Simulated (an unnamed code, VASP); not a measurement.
One calculation of Al, two programs

```xyz
6
Lattice="4.4378 2.5622 1.5450 -4.4378 2.5622 1.5450 0.0000 -5.1243 1.5450" Properties=species:S:1:pos:R:3 pbc="T T T"
Al    0.8174    1.4158    1.1587
Al   -1.6348    0.0000    1.1587
Al    0.8174   -1.4158    1.1587
Al   -0.8174   -1.4158    3.4762
Al    1.6348    0.0000    3.4762
Al   -0.8174    1.4158    3.4762
```

Alike in both runs: task relaxation of cell and atoms; functional PBE; k mesh 9 × 9 × 9; occupations gaussian, width 0.1 eV; no spin polarisation.

```csv
,VASP,unnamed code
version,VASP 6.6.1,unnamed code
potentials or method,"VASP PAW PBE potentials, release 64 (Al)","scalar-relativistic, plane waves, PAW"
plane-wave cutoff (eV),600,420
valence electrons in the cell,18,18
```

```tsv
	VASP	unnamed code	unnamed code less VASP
gap on the k mesh at the Fermi level, each at its own relaxed structure (eV)	none	none	-
relaxed volume (Å³/atom)	17.56	17.56	-0.002
relaxed length of the cell vector where the two differ most in proportion (Å)	5.304	5.304	+0.0002
```

A gap of «none» marks a metal or a gap that the smearing closes.

Noted on VASP's run: too few bands were computed for a metal, which touches its energy and stress.
